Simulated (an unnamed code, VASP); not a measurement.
**Zn in VASP and in the unnamed code**

Contents of INCAR:

```
  PREC = Accurate
  ENCUT = 600
  EDIFF = 1E-6
  ISMEAR = -1
  SIGMA = 0.1
  LREAL = False
  LASPH = True
  NELM = 80
  ALGO = Normal
  ISIF = 3
  LWAVE = False
  LCHARG = False
  GGA = CA
  IBRION = 2
  NSW = 80
  EDIFFG = -0.01
```

KPOINTS

```
Automatic mesh
0
Gamma
  14 14 14
```

The input POSCAR:

```
Zn
1.0
   -1.5608515766      1.5608515766      1.5608515766
    1.5608515766     -1.5608515766      1.5608515766
    1.5608515766      1.5608515766     -1.5608515766
Zn
1
Direct
    0.0000000000      0.0000000000      0.0000000000
```

Input for the unnamed code:

```yaml
crystal:
  lattice:
    - [-1.5608515766, 1.5608515766, 1.5608515766]
    - [1.5608515766, -1.5608515766, 1.5608515766]
    - [1.5608515766, 1.5608515766, -1.5608515766]
  atoms:
    - { symbol: Zn, position: [0.0, 0.0, 0.0] }
hamiltonian:
  xc: lda
  pseudopotentials:
    kind: paw
    paw:
      Zn: "pseudopotentials/Zn.paw"
basis:
  ecutwfc: 420
  fft_grid_basis: typed
kpoints:
  mp_grid: { grid: [14, 14, 14], shift: [0, 0, 0] }
magnetization:
  spin_polarized: false
scf:
  occupations: { method: fermi_dirac, width: 0.1 }
relax:
  max_steps: 60
  f_tol: 0.01
  cell: {}
```

Alike in both runs: task relaxation of cell and atoms; functional LDA; k mesh 14 × 14 × 14; occupations fermi-dirac, width 0.1 eV; no spin polarisation.

|  | VASP | unnamed code |
| --- | --- | --- |
| version | VASP 6.6.1 | unnamed code |
| potentials or method | VASP PAW LDA potentials, release 64 (Zn), cutoff 600 eV | plane waves (420 eV) with PAW, scalar-relativistic |
| valence electrons in the cell | 12 | 12 |

```csv
,VASP,unnamed code,unnamed code less VASP
relaxed volume (Å³/atom),13.75,13.67,-0.074
relaxed cell length with the largest relative difference (Å),2.614,2.609,-0.0047
```

LDA's correlation is that of Perdew and Zunger in VASP and of Perdew and Wang (1992) in the unnamed code.
